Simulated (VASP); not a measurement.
# SiGeS4 (Cmmm) in VASP: relaxation of cell and atoms with r2SCAN+rVV10

Aim: the relaxation of cell and atoms of SiGeS4 with r2SCAN+rVV10.

All numbers are computed with VASP 6.6.1; they aren't measurements. Logs are shortened: lines on timing, memory, paths and dates and some standing lists are left out, and cuts for length are marked.

## Step 1: The cell of the first run

The structure is orthorhombic, space group Cmmm (No. 65). Conventional cell: a = 7.951 Å, b = 8.116 Å, c = 3.405 Å, α = 90.00°, β = 90.00°, γ = 90.00°. Within 3.0 Å of Si (site symmetry mmm) lie 6 S at 2.26 to 2.40 Å. Ge (site symmetry mmm) has 6 S at 2.32 to 2.57 Å within 3.1 Å. S (site symmetry m2m) has 2 Si at 2.26 Å and 1 Ge at 2.57 Å and 1 S at 2.98 Å within 3.0 Å. Within 3.5 Å of S (site symmetry 2mm) lie 2 Ge at 2.32 Å and 1 Si at 2.40 Å and 11 S at 3.15 to 3.46 Å.

## Step 2: Relaxation of cell and atoms, r2SCAN+rVV10

Input file POSCAR:

```
SiGeS4
1.0
    4.0582342537     -3.9757068863      0.0000000000
    4.0582342537      3.9757068863      0.0000000000
    0.0000000000      0.0000000000      3.4050300852
Si Ge S
1 1 4
Direct
    0.5000000000      0.5000000000      0.5000000000
    0.0000000000      0.0000000000      0.0000000000
    0.6836707005      0.6836707005      0.0000000000
    0.8017966053      0.1982033947      0.5000000000
    0.1982033947      0.8017966053      0.5000000000
    0.3163292995      0.3163292995      0.0000000000
```

Input file INCAR.step1:

```
ALGO = Normal
EDIFF = 1E-5
EDIFFG = -0.005
ENCUT = 550
GGA = PE
GGA_COMPAT = False
IBRION = 2
ISIF = 3
ISMEAR = -1
LASPH = True
LCHARG = False
LREAL = False
LWAVE = True
NELM = 120
NELMIN = 4
NSW = 100
PREC = Accurate
SIGMA = 0.03
```

Input file INCAR.step2:

```
ALGO = Normal
BPARAM = 11.95
CPARAM = 0.0093
EDIFF = 1E-7
EDIFFG = -0.01
ENCUT = 550
GGA_COMPAT = False
IBRION = 2
ISIF = 3
ISMEAR = -1
ISTART = 1
IVDW_NL = 2
LASPH = True
LCHARG = False
LMIXTAU = True
LREAL = False
LUSE_VDW = True
LWAVE = False
METAGGA = R2SCAN
NELM = 120
NELMIN = 4
NSW = 100
PREC = Accurate
SIGMA = 0.03
```

Input file KPOINTS:

```
k-points
0
Gamma
  4 4 8
```

Potentials or basis: VASP PAW PBE potentials, release 64 (Si, Ge_d, S).

Command:

```sh
$ cat potpaw_PBE.64/Si/POTCAR potpaw_PBE.64/Ge_d/POTCAR potpaw_PBE.64/S/POTCAR > POTCAR
$ cp INCAR.step1 INCAR
$ mpirun -np 1 vasp_std > vasp.out
$ cp INCAR.step2 INCAR
$ mpirun -np 1 vasp_std > vasp.out
```

OUTCAR:

```text
BPARAM = 11.95
   EDIFF = 1E-7
   EDIFFG = -0.01
   ENCUT = 550
   IBRION = 2
   ISIF = 3
   ISMEAR = -1
   ISTART = 1
   IVDW_NL = 2
   LASPH = True
   LREAL = False
   METAGGA = R2SCAN
   NELM = 120
   NELMIN = 4
   NSW = 100
   PREC = Accurate

 ion  position               nearest neighbor table
   1  0.500  0.500  0.500-   3 2.26   6 2.26   3 2.26   6 2.26   5 2.40   4 2.40
   2  0.000  0.000  0.000-   4 2.32   5 2.32   4 2.32   5 2.32   3 2.57   6 2.57
   3  0.684  0.684  0.000-   1 2.26   1 2.26   2 2.57
   4  0.802  0.198  0.500-   2 2.32   2 2.32   1 2.40
   5  0.198  0.802  0.500-   2 2.32   2 2.32   1 2.40
   6  0.316  0.316  0.000-   1 2.26   1 2.26   2 2.57

  LATTYP: Found a base centered orthorhombic cell.
 ALAT       =     7.9514137726
 B/A-ratio  =     1.0207579104
 C/A-ratio  =     0.4282295177

  Lattice vectors:

 A1 = (  -4.0582342537,  -3.9757068863,   0.0000000000)
 A2 = (   4.0582342537,  -3.9757068863,   0.0000000000)
 A3 = (   0.0000000000,   0.0000000000,   3.4050300852)

Analysis of symmetry for initial positions (statically):
=====================================================================
 Subroutine PRICEL returns:
 Original cell was already a primitive cell.

 Routine SETGRP: Setting up the symmetry group for a
 base centered orthorhombic supercell.

 Subroutine GETGRP returns: Found  8 space group operations
 (whereof  8 operations were pure point group operations)
 out of a pool of  8 trial point group operations.

The static configuration has the point symmetry D_2h.

Analysis of symmetry for dynamics (positions and initial velocities):
=====================================================================
 Subroutine PRICEL returns:
 Original cell was already a primitive cell.

 Routine SETGRP: Setting up the symmetry group for a
 base centered orthorhombic supercell.

 Subroutine GETGRP returns: Found  8 space group operations
 (whereof  8 operations were pure point group operations)
 out of a pool of  8 trial point group operations.

The dynamic configuration has the point symmetry D_2h.

 Subroutine INISYM returns: Found  8 space group operations
 (whereof  8 operations are pure point group operations),
 and found     1 'primitive' translations

----------------------------------------------------------------------------------------

                                     Primitive cell

  volume of cell :     109.8759

  direct lattice vectors                    reciprocal lattice vectors
     4.058234254 -3.975706886  0.000000000     0.123206293 -0.125763799  0.000000000
     4.058234254  3.975706886  0.000000000     0.123206293  0.125763799  0.000000000
     0.000000000  0.000000000  3.405030085     0.000000000  0.000000000  0.293683161

  length of vectors
     5.681153976  5.681153976  3.405030085     0.176057728  0.176057728  0.293683161

  position of ions in fractional coordinates (direct lattice)
     0.500000000  0.500000000  0.500000000
     0.000000000  0.000000000  0.000000000
     0.683670701  0.683670701  0.000000000
     0.801796605  0.198203395  0.500000000
     0.198203395  0.801796605  0.500000000
     0.316329299  0.316329299  0.000000000

  ion indices of the primitive-cell ions
   primitive index   ion index
                 1           1
                 2           2
                 3           3
                 4           4
                 5           5
                 6           6

----------------------------------------------------------------------------------------

 KPOINTS: k-points

Automatic generation of k-mesh.
 Grid dimensions read from file:
 generate k-points for:    4    4    8

 Generating k-lattice:

  Cartesian coordinates                     Fractional coordinates (reciprocal lattice)
     0.030801573 -0.031440950  0.000000000     0.250000000 -0.000000000  0.000000000
     0.030801573  0.031440950  0.000000000    -0.000000000  0.250000000  0.000000000
     0.000000000  0.000000000  0.036710395     0.000000000  0.000000000  0.125000000

  Length of vectors
     0.044014432  0.044014432  0.036710395

  Shift w.r.t. Gamma in fractional coordinates (k-lattice)
     0.000000000  0.000000000  0.000000000

 Subroutine IBZKPT returns following result:
 ===========================================

 Found     35 irreducible k-points:

 Following reciprocal coordinates:
            Coordinates               Weight
  0.000000  0.000000  0.000000      1.000000
  0.250000  0.000000  0.000000      4.000000
  0.500000  0.000000  0.000000      2.000000
  0.250000  0.250000  0.000000      2.000000
  0.500000  0.250000  0.000000      4.000000
 -0.250000  0.250000  0.000000      2.000000
[... 16 lines left out ...]
  0.250000  0.000000  0.375000      8.000000
  0.500000  0.000000  0.375000      4.000000
 [... further k-points ...]
   k-points           NKPTS =     35   k-points in BZ     NKDIM =     35   number of bands    NBANDS=     25
   number of dos      NEDOS =    301   number of ions     NIONS =      6
   total plane-waves  NPLWV =  64512
   dimension x,y,z NGX =    48 NGY =   48 NGZ =   28
   dimension x,y,z NGXF=    96 NGYF=   96 NGZF=   56
   ions per type =               1   1   4
   NGX,Y,Z   is equivalent  to a cutoff of  14.05, 14.05, 13.67 a.u.
   NGXF,Y,Z  is equivalent  to a cutoff of  28.09, 28.09, 27.34 a.u.
 SYSTEM =  unknown system
   PREC   = accura    normal or accurate (medium, high low for compatibility)
   ISTART =      1    job   : 0-new  1-cont  2-samecut
   ICHARG =      0    charge: 1-file 2-atom 10-const
   ISPIN  =      1    spin polarized calculation?
   LNONCOLLINEAR =      F non collinear calculations
   LSORBIT =      F    spin-orbit coupling
   LASPH  =      T    aspherical Exc in radial PAW
   ENCUT  =  550.0 eV  40.42 Ry    6.36 a.u.  10.86 10.86  6.51*2*pi/ulx,y,z
   NELM   =    120;   NELMIN=  4; NELMDL=  0     # of ELM steps
   EDIFF  = 0.1E-06   stopping-criterion for ELM
   LREAL  =      F    real-space projection
   EDIFFG = -.1E-01   stopping-criterion for IOM
   NSW    =    100    number of steps for IOM
   IBRION =      2    ionic relax: 0-MD 1-quasi-New 2-CG
   NFREE  =      1    steps in history (QN), initial steepest desc. (CG)
   ISIF   =      3    stress and relaxation
   ISYM   =      2    0-nonsym 1-usesym 2-fastsym
   POTIM  = 0.5000    time-step for ionic-motion
   TEBEG  =    0.0;   TEEND  =   0.0 temperature during run
   PSTRESS=    0.0 pullay stress
   NELECT =      42.0000    total number of electrons
   NUPDOWN=      -1.0000    fix difference up-down
   EMIN   =  10.00;   EMAX   =-10.00  energy-range for DOS
   EFERMI =   0.00;   METHOD = LEGACY
   ISMEAR =    -1;   SIGMA  =   0.03  broadening in eV -4-tet -1-fermi 0-gaus
   EFERMI_NEDOS =   21; number of points for ismear=-14 and -15
   IALGO  =     38    algorithm
   IMIX   =      4    mixing-type and parameters
     AMIX     =   0.40;   BMIX     =  1.00
     AMIX_MAG =   1.60;   BMIX_MAG =  1.00
  volume/ion in A,a.u.               =      18.31       123.58
  Fermi-wavevector in a.u.,A,eV,Ry     =   1.188111  2.245205 19.206099  1.411608
  Thomas-Fermi vector in A             =   2.324248
   LORBIT       =      0    0 simple, 1 ext, 2 COOP (PROOUT), +10 PAW based schemes
   METAGGA = R2SCAN    functional components
   LHFCALC =     F    Hartree Fock is set to
   AEXX    =    0.0000 exact exchange contribution
   IVDW_NL    =     2    kernel type
   BPARAM     =11.9500
   IVDW    =     0    specifies the selected vdW correction
   LEPSILON=     F    determine dielectric tensor
   LRPA    =     F    only Hartree local field effects (RPA)
 conjugate gradient relaxation of ions
 non-spin polarized calculation
  energy-cutoff  :      550.00
  volume of cell :      109.88
 maximum number of plane-waves:      3239
 NGX is ok and might be reduce to    48
   NGX = 21   NGY = 21   NGZ = 13

--------------------------------------- Ionic step        1  -------------------------------------------

 number of electron      41.9999998 magnetization

 Free energy of the ion-electron system (eV)
  ---------------------------------------------------
  ext. energy  EPLUGINS =         0.00000000
  ---------------------------------------------------
  free energy    TOTEN  =       -54.98852258 eV

  energy without entropy =      -54.98804683  energy(sigma->0) =      -54.98828470

------------------------ aborting loop because EDIFF is reached ----------------------------------------

  FORCE on cell =-STRESS in cart. coord.  units (eV):
  Direction    XX          YY          ZZ          XY          YZ          ZX
  --------------------------------------------------------------------------------------
  -------------------------------------------------------------------------------------
  Total       -0.0235166      0.0957303     -0.1421554     -0.0000000      0.0000000      0.0000000
  in kB       -0.3429123      1.3959106     -2.0728681     -0.0000000      0.0000000      0.0000000
  external PRESSURE =      -0.3399566 kB  Pullay stress =       0.0000000 kB
[... 101 lines left out ...]
  FREE ENERGIE OF THE ION-ELECTRON SYSTEM (eV)
  ---------------------------------------------------
  free  energy   TOTEN  =       -54.9930392853 eV

  energy  without entropy=      -54.9926584852  energy(sigma->0) =      -54.99284889

[... ionic steps 4 to 7 ...]

--------------------------------------- Ionic step        8  -------------------------------------------

 number of electron      41.9999999 magnetization

------------------------ aborting loop because EDIFF is reached ----------------------------------------
[... 75 lines left out ...]
--------------------------------------- Ionic step       10  -------------------------------------------

 number of electron      41.9999999 magnetization

 Free energy of the ion-electron system (eV)
  ---------------------------------------------------
  ext. energy  EPLUGINS =         0.00000000
  ---------------------------------------------------
  free energy    TOTEN  =       -54.99539487 eV

  energy without entropy =      -54.99495923  energy(sigma->0) =      -54.99517705

 E-fermi :   5.7952     XC(G=0): -10.7318

 val. band max:        5.7179839241   @ k =   0.0000   0.0000   0.1250
 cond. band min:       5.8497881954   @ k =   0.0000   0.0000   0.0000
 fundamental gap:      0.1318042713
 Fermi energy:         5.7952496453

 k-point     1 :       0.0000    0.0000    0.0000
  band No.  band energies     occupation
      1     -20.7790      2.00000
      2     -20.6894      2.00000
      3     -20.6881      2.00000
      4     -20.6825      2.00000
      5     -20.6353      2.00000
      6     -10.9703      2.00000
[... 661 lines left out ...]
     24       8.5929      0.00000
     25       8.6964      0.00000

 [... further k-points ...]

------------------------ aborting loop because EDIFF is reached ----------------------------------------

  FORCE on cell =-STRESS in cart. coord.  units (eV):
  Direction    XX          YY          ZZ          XY          YZ          ZX
  --------------------------------------------------------------------------------------
  -------------------------------------------------------------------------------------
  Total       -0.0002828     -0.0036351      0.0003040      0.0000000      0.0000000      0.0000000
  in kB       -0.0040894     -0.0525601      0.0043959      0.0000000      0.0000000      0.0000000
  external PRESSURE =      -0.0174179 kB  Pullay stress =       0.0000000 kB
[... 21 lines left out ...]
  FREE ENERGIE OF THE ION-ELECTRON SYSTEM (eV)
  ---------------------------------------------------
  free  energy   TOTEN  =       -54.9953948718 eV

  energy  without entropy=      -54.9949592303  energy(sigma->0) =      -54.99517705

 reached required accuracy - stopping structural energy minimisation
```

Run time: 1.7 h. Hardware: 1 thread of Intel Xeon 8259CL, shared host; peak memory 0.57 GiB.

Results:

| Item | Value |
| --- | --- |
| Free energy | -54.9954 eV |
| Relaxed volume | 18.47 Å³/atom |
| Relaxed cell | a = 5.720 Å, b = 5.720 Å, c = 3.387 Å, α = 90.00°, β = 90.00°, γ = 89.00° |
| Space group after relaxing (to 0.1 Å) | Cmmm (No. 65) |
| Energy gained by relaxing | 1.1 meV/atom |
| Ionic steps | 10 |
| Pressure after relaxing | 0.0 GPa |
| Band gap on the k mesh | 0.13 eV (least direct gap 0.52 eV) |

Forces in eV/Å, atoms in the order of the input:
```
Si   0.000  0.000  0.000
Ge   0.000  0.000  0.000
S   -0.003  0.000  0.000
S    0.000  0.000  0.000
S    0.000  0.000  0.000
S    0.003  0.000  0.000
```

Step by step:
```csv
step,energy change (eV),largest force (eV/Å),pressure (GPa),volume (Å³)
1,0.0000,0.2466,-0.03,109.88
2,-0.0042,0.0533,0.28,109.81
3,-0.0045,0.0195,0.39,109.79
4,-0.0060,0.0280,-0.09,110.52
5,-0.0060,0.0297,-0.18,110.66
6,-0.0068,0.0005,-0.01,110.72
7,-0.0068,0.0045,0.02,110.73
8,-0.0069,0.0127,0.01,110.78
9,-0.0069,0.0144,0.01,110.78
10,-0.0069,0.0026,0.00,110.81
```

Final structure:
```
Si Ge S
1.0
     4.07998   -4.00935    0.00000
     4.07998    4.00935    0.00000
     0.00000    0.00000    3.38692
Si Ge S
1 1 4
Direct
  0.50000 0.50000 0.50000
  0.00000 0.00000 0.00000
  0.68232 0.68232 0.00000
  0.80457 0.19543 0.50000
  0.19543 0.80457 0.50000
  0.31768 0.31768 0.00000
```

Caveat: the PAW data sets were made with another functional, which shifts forces and pressure a little. A k mesh can miss the band edges.
